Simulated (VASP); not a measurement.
# MoSeS in VASP: single point with PBEsol+D4

Aim: the single point of MoSeS with PBEsol+D4.

Program: VASP 6.6.1. These are calculated values, not measurements. Logs are shortened: lines on timing, memory, paths and dates and some standing lists are left out, and cuts for length are marked.

## (1) The cell of the first run

The cell holds a slab with vacuum, 3 atoms: a = 3.196 Å, b = 3.196 Å, c = 21.400 Å, α = 90.00°, β = 90.00°, γ = 120.00°.

## (2) Single point, PBEsol+D4

File INCAR:

```
PREC = Accurate
ENCUT = 400
EDIFF = 1E-6
ISMEAR = 0
SIGMA = 0.04
LREAL = False
LASPH = True
NELM = 120
ALGO = Normal
ISIF = 2
LWAVE = False
LCHARG = True
LDIPOL = True
IDIPOL = 3
DIPOL = 0.5 0.5 0.424
GGA = PS
IVDW = 13
LELF = True
LVHAR = True
LVACPOTAV = True
NBANDS = 20
GGA_COMPAT = False
NELMDL = -8
```

File KPOINTS:

```
Automatic mesh
0
Gamma
  12 12 1
```

File POSCAR:

```
MoSeS
1.0
    3.1955473974      0.0000000000      0.0000000000
   -1.5977736987      2.7674252251      0.0000000000
    0.0000000000      0.0000000000     21.4000000000
S Mo Se
1 1 1
Direct
    0.6666666667      0.3333333333      0.3501094000
    0.3333333333      0.6666666667      0.4213595304
    0.6666666667      0.3333333333      0.5007060034
```

Potentials or basis: VASP PAW PBE potentials, release 64 (S, Mo_sv, Se).

On the command line:

```
$ cat potpaw_PBE.64/S/POTCAR potpaw_PBE.64/Mo_sv/POTCAR potpaw_PBE.64/Se/POTCAR > POTCAR
$ mpirun -np 1 vasp_std > vasp.out
```

OUTCAR:

```text
PREC = Accurate
   ENCUT = 400
   EDIFF = 1E-6
   ISMEAR = 0
   LREAL = False
   LASPH = True
   NELM = 120
   ISIF = 2
   GGA = PS
   IVDW = 13
   NELMDL = -8

 ion  position               nearest neighbor table
   1  0.667  0.333  0.350-   2 2.39   2 2.39   2 2.39
   2  0.333  0.667  0.421-   1 2.39   1 2.39   1 2.39   3 2.51   3 2.51   3 2.51
   3  0.667  0.333  0.501-   2 2.51   2 2.51   2 2.51

  LATTYP: Found a hexagonal cell.
 ALAT       =     3.1955473974
 C/A-ratio  =     6.6968182094

  Lattice vectors:

 A1 = (   3.1955473974,   0.0000000000,   0.0000000000)
 A2 = (  -1.5977736987,   2.7674252251,   0.0000000000)
 A3 = (   0.0000000000,   0.0000000000,  21.4000000000)

Analysis of symmetry for initial positions (statically):
=====================================================================
 Subroutine PRICEL returns:
 Original cell was already a primitive cell.

 Routine SETGRP: Setting up the symmetry group for a
 hexagonal supercell.

 Subroutine GETGRP returns: Found  6 space group operations
 (whereof  6 operations were pure point group operations)
 out of a pool of 24 trial point group operations.

The static configuration has the point symmetry C_3v.

Analysis of symmetry for dynamics (positions and initial velocities):
=====================================================================
 Subroutine PRICEL returns:
 Original cell was already a primitive cell.

 Routine SETGRP: Setting up the symmetry group for a
 hexagonal supercell.

 Subroutine GETGRP returns: Found  6 space group operations
 (whereof  6 operations were pure point group operations)
 out of a pool of 24 trial point group operations.

The dynamic configuration has the point symmetry C_3v.

 Subroutine INISYM returns: Found  6 space group operations
 (whereof  6 operations are pure point group operations),
 and found     1 'primitive' translations

----------------------------------------------------------------------------------------

                                     Primitive cell

  volume of cell :     189.2496

  direct lattice vectors                    reciprocal lattice vectors
     3.195547397  0.000000000  0.000000000     0.312935430  0.180673355  0.000000000
    -1.597773699  2.767425225  0.000000000     0.000000000  0.361346710  0.000000000
     0.000000000  0.000000000 21.400000000     0.000000000  0.000000000  0.046728972

  length of vectors
[... 79 lines left out ...]
   LREAL  =      F    real-space projection
   EDIFFG = 0.1E-04   stopping-criterion for IOM
   NSW    =      0    number of steps for IOM
   IBRION =     -1    ionic relax: 0-MD 1-quasi-New 2-CG
   NFREE  =      0    steps in history (QN), initial steepest desc. (CG)
   ISIF   =      2    stress and relaxation
   ISYM   =      2    0-nonsym 1-usesym 2-fastsym
   POTIM  = 0.5000    time-step for ionic-motion
   TEBEG  =    0.0;   TEEND  =   0.0 temperature during run
   PSTRESS=    0.0 pullay stress
   NELECT =      26.0000    total number of electrons
   NUPDOWN=      -1.0000    fix difference up-down
   EMIN   =  10.00;   EMAX   =-10.00  energy-range for DOS
   EFERMI =   0.00;   METHOD = LEGACY
   ISMEAR =     0;   SIGMA  =   0.04  broadening in eV -4-tet -1-fermi 0-gaus
   EFERMI_NEDOS =   21; number of points for ismear=-14 and -15
   IALGO  =     38    algorithm
   IMIX   =      4    mixing-type and parameters
     AMIX     =   0.40;   BMIX     =  1.00
     AMIX_MAG =   1.60;   BMIX_MAG =  1.00
  volume/ion in A,a.u.               =      63.08       425.71
  Fermi-wavevector in a.u.,A,eV,Ry     =   0.844736  1.596319  9.708829  0.713579
  Thomas-Fermi vector in A             =   1.959812
   LORBIT       =      0    0 simple, 1 ext, 2 COOP (PROOUT), +10 PAW based schemes
   GGA     = PS    functional components
   LHFCALC =     F    Hartree Fock is set to
   AEXX    =    0.0000 exact exchange contribution
   IVDW    =    13    specifies the selected vdW correction
   LEPSILON=     F    determine dielectric tensor
   LRPA    =     F    only Hartree local field effects (RPA)
 non-spin polarized calculation
 Gauss-broadening in eV      SIGMA  =   0.04
  energy-cutoff  :      400.00
  volume of cell :      189.25
 maximum number of plane-waves:      3468
 NGX is ok and might be reduce to    24
   NGX = 11   NGY = 11   NGZ = 69

 number of electron      26.0000004 magnetization

 dipolmoment           0.000000      0.000000     -0.034512 electrons x Angstroem

 Free energy of the ion-electron system (eV)
  ---------------------------------------------------
  ext. energy  EPLUGINS =         0.00000000
  ---------------------------------------------------
  free energy    TOTEN  =       -22.47919004 eV

  energy without entropy =      -22.47919004  energy(sigma->0) =      -22.47919004

 E-fermi :  -1.8879     XC(G=0):  -3.7270

 val. band max:       -2.0646111726   @ k =   0.3333   0.3333   0.0000
 cond. band min:      -0.3370640703   @ k =   0.3333   0.3333   0.0000
 fundamental gap:      1.7275471023
 Fermi energy:        -1.8879413258

 k-point     1 :       0.0000    0.0000    0.0000
  band No.  band energies     occupation
      1     -62.7139      2.00000
      2     -36.9388      2.00000
      3     -36.6878      2.00000
      4     -36.6878      2.00000
      5     -16.4628      2.00000
      6     -15.0858      2.00000
[... 426 lines left out ...]
     19       5.1263      0.00000
     20       7.3957      0.00000

------------------------ aborting loop because EDIFF is reached ----------------------------------------

  DFT-D4 for vdW energy calculation

  Edisp (eV):   -0.53868

  FORCE on cell =-STRESS in cart. coord.  units (eV):
  Direction    XX          YY          ZZ          XY          YZ          ZX
  --------------------------------------------------------------------------------------
  -------------------------------------------------------------------------------------
  Total      -0.32698    -0.32698    -0.04559     0.00000     0.00000     0.00000
  in kB      -2.76824    -2.76824    -0.38593     0.00000     0.00000     0.00000
  external pressure =       -1.97 kB  Pullay stress =        0.00 kB

 VOLUME and BASIS-vectors are now :
 -----------------------------------------------------------------------------
  energy-cutoff  :      400.00
  volume of cell :      189.25
      direct lattice vectors                 reciprocal lattice vectors
     3.195547397  0.000000000  0.000000000     0.312935430  0.180673355  0.000000000
    -1.597773699  2.767425225  0.000000000     0.000000000  0.361346710  0.000000000
     0.000000000  0.000000000 21.400000000     0.000000000  0.000000000  0.046728972

 POSITION                                       TOTAL-FORCE (eV/Angst)
 -----------------------------------------------------------------------------------
      1.59777      0.92248      7.49234        -0.000000     -0.000000      0.001578
     -0.00000      1.84495      9.01709         0.000000      0.000000     -0.039976
      1.59777      0.92248     10.71511        -0.000000     -0.000000      0.038399
 -----------------------------------------------------------------------------------
    total drift:                                0.000000      0.000000      0.000289

  FREE ENERGIE OF THE ION-ELECTRON SYSTEM (eV)
  ---------------------------------------------------
  free  energy   TOTEN  =       -23.0178739658 eV

  energy  without entropy=      -23.0178739658  energy(sigma->0) =      -23.01787397

 vacuum level on the upper side and lower side of the slab         3.246         3.952
```

OSZICAR:

```text
N       E                     dE             d eps       ncg     rms          rms(c)
DAV:   1     0.122267843422E+03    0.12227E+03   -0.12306E+04  1048   0.835E+02
DAV:   2    -0.150097570836E+02   -0.13728E+03   -0.13442E+03  1060   0.204E+02
DAV:   3    -0.236437706716E+02   -0.86340E+01   -0.85750E+01  1012   0.460E+01
[... 17 lines left out ...]
DAV:  21    -0.224791532524E+02   -0.10515E-04   -0.13701E-07   676   0.229E-03    0.234E-03
DAV:  22    -0.224791847697E+02   -0.31517E-04   -0.93942E-07   772   0.365E-03    0.136E-03
DAV:  23    -0.224791867663E+02   -0.19966E-05   -0.27090E-08   628   0.850E-04    0.134E-03
DAV:  24    -0.224791899158E+02   -0.31496E-05   -0.10478E-07   656   0.106E-03    0.353E-04
DAV:  25    -0.224791900408E+02   -0.12499E-06   -0.65401E-09   576   0.346E-04
   1 F= -.23017874E+02 E0= -.23017874E+02  d E =-.105703E-11
```

stdout:

```text
POSCAR found type information on POSCAR S MoSe
 POSCAR found :  3 types and       3 ions
 scaLAPACK will be used
 -----------------------------------------------------------------------------
|                                                                             |
[... 23 lines left out ...]
|     field-free region was found. Please increase the size of  your cell     |
|     in the dimension of the dipole correction to obtain accurate            |
|     workfunction values.                                                    |
|                                                                             |
 -----------------------------------------------------------------------------
```

Run time: 93 s. Hardware: 1 thread of Intel Xeon (Emerald Rapids), shared host; peak memory 0.27 GiB.

What came out:

| Item | Value |
| --- | --- |
| Free energy | -23.0179 eV |
| Largest force | 0.040 eV/Å |
| Band gap on the k mesh | 1.73 eV |
| Dispersion energy per atom | -0.180 eV |

Forces on the atoms (eV/Å):
```
S    0.000  0.000  0.002
Mo   0.000  0.000 -0.040
Se   0.000  0.000  0.038
```

Caveat: the PAW data sets were made with another functional, which shifts forces and pressure a little.
